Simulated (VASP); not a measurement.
# Ta2C (P6/mmm) in VASP: single point with PBE

Aim: the single point of Ta2C with PBE.

Program: VASP 6.6.1. These are calculated values, not measurements. Logs are shortened: lines on timing, memory, paths and dates and some standing lists are left out, and cuts for length are marked.

### 1 The cell of the first run

The structure is hexagonal, space group P6/mmm (No. 191). Conventional cell: a = 3.240 Å, b = 3.240 Å, c = 5.552 Å, α = 90.00°, β = 90.00°, γ = 120.00°. Within 2.1 Å of Ta (site symmetry 6mm) lie 1 C at 1.59 Å. Within 2.1 Å of C (site symmetry 6/mmm) lie 2 Ta at 1.59 Å.

### 2 Single point, PBE

INCAR reads:

```
  ALGO = Normal
  EDIFF = 1E-6
  ENCUT = 520
  GGA = PE
  ISIF = 2
  ISMEAR = 0
  LASPH = T
  LCHARG = F
  LREAL = F
  LWAVE = F
  NBANDS = 20
  NELM = 80
  PREC = Accurate
  SIGMA = 0.1
```

KPOINTS reads:

```
k-points
0
Gamma
  6 6 4
```

POSCAR reads:

```
Ta2C
1.0
    3.2401410100      0.0000000000      0.0000000000
   -1.6200705000      2.8060444300      0.0000000000
    0.0000000000      0.0000000000      5.5522862400
Ta C
2 1
Direct
    0.0000000000      0.0000000000      0.2139248600
    0.0000000000      0.0000000000      0.7860751400
    0.0000000000      0.0000000000      0.5000000000
```

Potentials or basis: VASP PAW PBE potentials, release 64 (Ta_pv, C).

Started as:

```
$ cat potpaw_PBE.64/Ta_pv/POTCAR potpaw_PBE.64/C/POTCAR > POTCAR
$ mpirun -np 1 vasp_std > vasp.out
```

OUTCAR:

```text
EDIFF = 1E-6
   ENCUT = 520
   GGA = PE
   ISIF = 2
   ISMEAR = 0
   LASPH = T
   LREAL = F
   NELM = 80
   PREC = Accurate

 ion  position               nearest neighbor table
   1  0.000  0.000  0.214-   3 1.59   2 2.38   2 3.18
   2  0.000  0.000  0.786-   3 1.59   1 2.38   1 3.18
   3  0.000  0.000  0.500-   1 1.59   2 1.59

  LATTYP: Found a hexagonal cell.
 ALAT       =     3.2401410100
 C/A-ratio  =     1.7135940142

  Lattice vectors:

 A1 = (   3.2401410100,   0.0000000000,   0.0000000000)
 A2 = (  -1.6200705000,   2.8060444300,   0.0000000000)
 A3 = (   0.0000000000,   0.0000000000,   5.5522862400)

Analysis of symmetry for initial positions (statically):
=====================================================================
 Subroutine PRICEL returns:
 Original cell was already a primitive cell.

 Routine SETGRP: Setting up the symmetry group for a
 hexagonal supercell.

 Subroutine GETGRP returns: Found 24 space group operations
 (whereof 24 operations were pure point group operations)
 out of a pool of 24 trial point group operations.

The static configuration has the point symmetry D_6h.

Analysis of symmetry for dynamics (positions and initial velocities):
=====================================================================
 Subroutine PRICEL returns:
 Original cell was already a primitive cell.

 Routine SETGRP: Setting up the symmetry group for a
 hexagonal supercell.

 Subroutine GETGRP returns: Found 24 space group operations
 (whereof 24 operations were pure point group operations)
 out of a pool of 24 trial point group operations.

The dynamic configuration has the point symmetry D_6h.

 Subroutine INISYM returns: Found 24 space group operations
 (whereof 24 operations are pure point group operations),
 and found     1 'primitive' translations

----------------------------------------------------------------------------------------

                                     Primitive cell

  volume of cell :      50.4813

  direct lattice vectors                    reciprocal lattice vectors
     3.240141010  0.000000000  0.000000000     0.308628543  0.178186772  0.000000000
    -1.620070500  2.806044430  0.000000000     0.000000000  0.356373545  0.000000000
     0.000000000  0.000000000  5.552286240     0.000000000  0.000000000  0.180105988

  length of vectors
     3.240141010  3.240141011  5.552286240     0.356373545  0.356373545  0.180105988

  position of ions in fractional coordinates (direct lattice)
     0.000000000  0.000000000  0.213924860
     0.000000000  0.000000000  0.786075140
     0.000000000  0.000000000  0.500000000

  ion indices of the primitive-cell ions
   primitive index   ion index
                 1           1
                 2           2
                 3           3

----------------------------------------------------------------------------------------

 KPOINTS: k-points

Automatic generation of k-mesh.
 Grid dimensions read from file:
 generate k-points for:    6    6    4

 Generating k-lattice:

  Cartesian coordinates                     Fractional coordinates (reciprocal lattice)
     0.051438091  0.029697795  0.000000000     0.166666667  0.000000000  0.000000000
     0.000000000  0.059395591  0.000000000     0.000000000  0.166666667  0.000000000
     0.000000000  0.000000000  0.045026497     0.000000000  0.000000000  0.250000000

  Length of vectors
     0.059395591  0.059395591  0.045026497

  Shift w.r.t. Gamma in fractional coordinates (k-lattice)
     0.000000000  0.000000000  0.000000000

 Subroutine IBZKPT returns following result:
 ===========================================

 Found     21 irreducible k-points:

 Following reciprocal coordinates:
            Coordinates               Weight
  0.000000  0.000000  0.000000      1.000000
  0.166667  0.000000  0.000000      6.000000
  0.333333  0.000000  0.000000      6.000000
  0.500000  0.000000  0.000000      3.000000
  0.166667  0.166667  0.000000      6.000000
  0.333333  0.166667  0.000000     12.000000
[... 13 lines left out ...]
  0.333333  0.166667  0.500000     12.000000
  0.333333  0.333333  0.500000      2.000000
   k-points           NKPTS =     21   k-points in BZ     NKDIM =     21   number of bands    NBANDS=     20
   number of dos      NEDOS =    301   number of ions     NIONS =      3
   total plane-waves  NPLWV =  24192
   dimension x,y,z NGX =    24 NGY =   24 NGZ =   42
   dimension x,y,z NGXF=    48 NGYF=   48 NGZF=   84
   ions per type =               2   1
   NGX,Y,Z   is equivalent  to a cutoff of  12.31, 12.31, 12.58 a.u.
   NGXF,Y,Z  is equivalent  to a cutoff of  24.63, 24.63, 25.15 a.u.
 SYSTEM =  unknown system
   PREC   = accura    normal or accurate (medium, high low for compatibility)
   ISTART =      0    job   : 0-new  1-cont  2-samecut
   ICHARG =      2    charge: 1-file 2-atom 10-const
   ISPIN  =      1    spin polarized calculation?
   LNONCOLLINEAR =      F non collinear calculations
   LSORBIT =      F    spin-orbit coupling
   LASPH  =      T    aspherical Exc in radial PAW
   ENCUT  =  520.0 eV  38.22 Ry    6.18 a.u.   6.02  6.02 10.32*2*pi/ulx,y,z
   NELM   =     80;   NELMIN=  2; NELMDL= -5     # of ELM steps
   EDIFF  = 0.1E-05   stopping-criterion for ELM
   LREAL  =      F    real-space projection
   EDIFFG = 0.1E-04   stopping-criterion for IOM
   NSW    =      0    number of steps for IOM
   IBRION =     -1    ionic relax: 0-MD 1-quasi-New 2-CG
   NFREE  =      0    steps in history (QN), initial steepest desc. (CG)
   ISIF   =      2    stress and relaxation
   ISYM   =      2    0-nonsym 1-usesym 2-fastsym
   POTIM  = 0.5000    time-step for ionic-motion
   TEBEG  =    0.0;   TEEND  =   0.0 temperature during run
   PSTRESS=    0.0 pullay stress
   NELECT =      26.0000    total number of electrons
   NUPDOWN=      -1.0000    fix difference up-down
   EMIN   =  10.00;   EMAX   =-10.00  energy-range for DOS
   EFERMI =   0.00;   METHOD = LEGACY
   ISMEAR =     0;   SIGMA  =   0.10  broadening in eV -4-tet -1-fermi 0-gaus
   EFERMI_NEDOS =   21; number of points for ismear=-14 and -15
   IALGO  =     38    algorithm
   IMIX   =      4    mixing-type and parameters
     AMIX     =   0.40;   BMIX     =  1.00
     AMIX_MAG =   1.60;   BMIX_MAG =  1.00
  volume/ion in A,a.u.               =      16.83       113.55
  Fermi-wavevector in a.u.,A,eV,Ry     =   1.312268  2.479827 23.429873  1.722047
  Thomas-Fermi vector in A             =   2.442672
   LORBIT       =      0    0 simple, 1 ext, 2 COOP (PROOUT), +10 PAW based schemes
   GGA     = PE    functional components
   LHFCALC =     F    Hartree Fock is set to
   AEXX    =    0.0000 exact exchange contribution
   IVDW    =     0    specifies the selected vdW correction
   LEPSILON=     F    determine dielectric tensor
   LRPA    =     F    only Hartree local field effects (RPA)
 non-spin polarized calculation
 Gauss-broadening in eV      SIGMA  =   0.10
  energy-cutoff  :      520.00
  volume of cell :       50.48
 maximum number of plane-waves:      1392
   NGX = 13   NGY = 13   NGZ = 21

 number of electron      25.9999999 magnetization

 Free energy of the ion-electron system (eV)
  ---------------------------------------------------
  ext. energy  EPLUGINS =         0.00000000
  ---------------------------------------------------
  free energy    TOTEN  =       -22.50222711 eV

  energy without entropy =      -22.49415792  energy(sigma->0) =      -22.49819251

 E-fermi :   4.2342     XC(G=0): -11.3950

 val. band max:        4.1990378116   @ k =   0.3333   0.1667   0.0000
 cond. band min:       4.2888517346   @ k =   0.0000   0.0000   0.0000
 fundamental gap:      0.0898139230
 Fermi energy:         4.2341905626

 k-point     1 :       0.0000    0.0000    0.0000
  band No.  band energies     occupation
      1     -31.5788      2.00000
      2     -29.8720      2.00000
      3     -29.6305      2.00000
      4     -29.6305      2.00000
      5     -29.3777      2.00000
      6     -29.3777      2.00000
[... 12 lines left out ...]
     19       8.9227      0.00000
     20      10.5497      0.00000

 k-point     2 :       0.1667    0.0000    0.0000
  band No.  band energies     occupation
      1     -31.5642      2.00000
      2     -29.8642      2.00000
      3     -29.7231      2.00000
      4     -29.6526      2.00000
      5     -29.4599      2.00000
      6     -29.3976      2.00000
[... 12 lines left out ...]
     19       8.8203      0.00000
     20      10.0971      0.00000

 k-point     3 :       0.3333    0.0000    0.0000
  band No.  band energies     occupation
      1     -31.5347      2.00000
      2     -29.9037      2.00000
      3     -29.8485      2.00000
      4     -29.6964      2.00000
      5     -29.6211      2.00000
      6     -29.4372      2.00000
[... 12 lines left out ...]
     19       8.6602      0.00000
     20       9.6464      0.00000

 k-point     4 :       0.5000    0.0000    0.0000
  band No.  band energies     occupation
      1     -31.5199      2.00000
      2     -29.9919      2.00000
      3     -29.8406      2.00000
      4     -29.7181      2.00000
      5     -29.7002      2.00000
      6     -29.4569      2.00000
[... 12 lines left out ...]
     19       9.3062      0.00000
     20       9.7947      0.00000

 k-point     5 :       0.1667    0.1667    0.0000
  band No.  band energies     occupation
      1     -31.5421      2.00000
      2     -29.8524      2.00000
      3     -29.8419      2.00000
      4     -29.7031      2.00000
      5     -29.5660      2.00000
      6     -29.4430      2.00000
[... 12 lines left out ...]
     19       8.5637      0.00000
     20       9.7852      0.00000
[... 284 lines left out ...]
      6     -29.4915      2.00000
[... 12 lines left out ...]
     19      10.4038      0.00000
     20      10.7011      0.00000

 k-point    19 :       0.1667    0.1667    0.5000
  band No.  band energies     occupation
      1     -31.4675      2.00000
      2     -29.9553      2.00000
      3     -29.8066      2.00000
      4     -29.6704      2.00000
      5     -29.6031      2.00000
      6     -29.4775      2.00000
[... 12 lines left out ...]
     19      12.1936      0.00000
     20      14.3567      0.00000

 k-point    20 :       0.3333    0.1667    0.5000
  band No.  band energies     occupation
      1     -31.4488      2.00000
      2     -29.9383      2.00000
      3     -29.9094      2.00000
      4     -29.7317      2.00000
      5     -29.6988      2.00000
      6     -29.5345      2.00000
[... 12 lines left out ...]
     19      10.9494      0.00000
     20      12.3131      0.00000

 k-point    21 :       0.3333    0.3333    0.5000
  band No.  band energies     occupation
      1     -31.4426      2.00000
      2     -29.9325      2.00000
      3     -29.8485      2.00000
      4     -29.8485      2.00000
      5     -29.6426      2.00000
      6     -29.6426      2.00000
[... 12 lines left out ...]
     19      12.6944      0.00000
     20      12.6944      0.00000

------------------------ aborting loop because EDIFF is reached ----------------------------------------

  FORCE on cell =-STRESS in cart. coord.  units (eV):
  Direction    XX          YY          ZZ          XY          YZ          ZX
  --------------------------------------------------------------------------------------
  -------------------------------------------------------------------------------------
  Total       -4.6009702     -4.6009702     72.9081821     -0.0000000     -0.0000000     -0.0000000
  in kB     -146.0258351   -146.0258355   2313.9637465     -0.0000003     -0.0000000     -0.0000000
  external PRESSURE =     673.9706920 kB  Pullay stress =       0.0000000 kB

 VOLUME and BASIS-vectors are now :
 -----------------------------------------------------------------------------
  energy-cutoff  :      520.00
  volume of cell :       50.48
      direct lattice vectors                 reciprocal lattice vectors
     3.240141010  0.000000000  0.000000000     0.308628543  0.178186772  0.000000000
    -1.620070500  2.806044430  0.000000000     0.000000000  0.356373545  0.000000000
     0.000000000  0.000000000  5.552286240     0.000000000  0.000000000  0.180105988

 POSITION                                       TOTAL-FORCE (eV/Angst)
 -----------------------------------------------------------------------------------
      0.00000      0.00000      1.18777         0.000000      0.000000    -13.622390
      0.00000      0.00000      4.36451        -0.000000     -0.000000     13.622390
      0.00000      0.00000      2.77614        -0.000000      0.000000      0.000000
 -----------------------------------------------------------------------------------
    total drift:                                0.000000      0.000000      0.000000

  FREE ENERGIE OF THE ION-ELECTRON SYSTEM (eV)
  ---------------------------------------------------
  free  energy   TOTEN  =       -22.5022271092 eV

  energy  without entropy=      -22.4941579165  energy(sigma->0) =      -22.49819251
```

Run time: 8.4 s. Hardware: 1 thread of Intel Xeon 6975P-C (Granite Rapids), shared host; peak memory 0.16 GiB.

What came out:

```yaml
Free_energy: -22.5022 eV
Pressure: 67.4 GPa
Largest_force: 13.622 eV/Å
Band_gap_on_the_k_mesh: zero (band 13 reaches 5.31 eV, above the bottom of band 14 at 3.64 eV)
```

Forces in eV/Å, atoms in the order of the input:
```
Ta    0.000   0.000 -13.622
Ta    0.000   0.000  13.622
C     0.000   0.000   0.000
```

Caveat: the k points lie up to 0.37 Å⁻¹ apart; spin-orbit coupling is left out, which moves the levels of the heavy elements; forces of over 1 eV/Å act on the atoms, so gaps and moduli don't describe the material at rest.
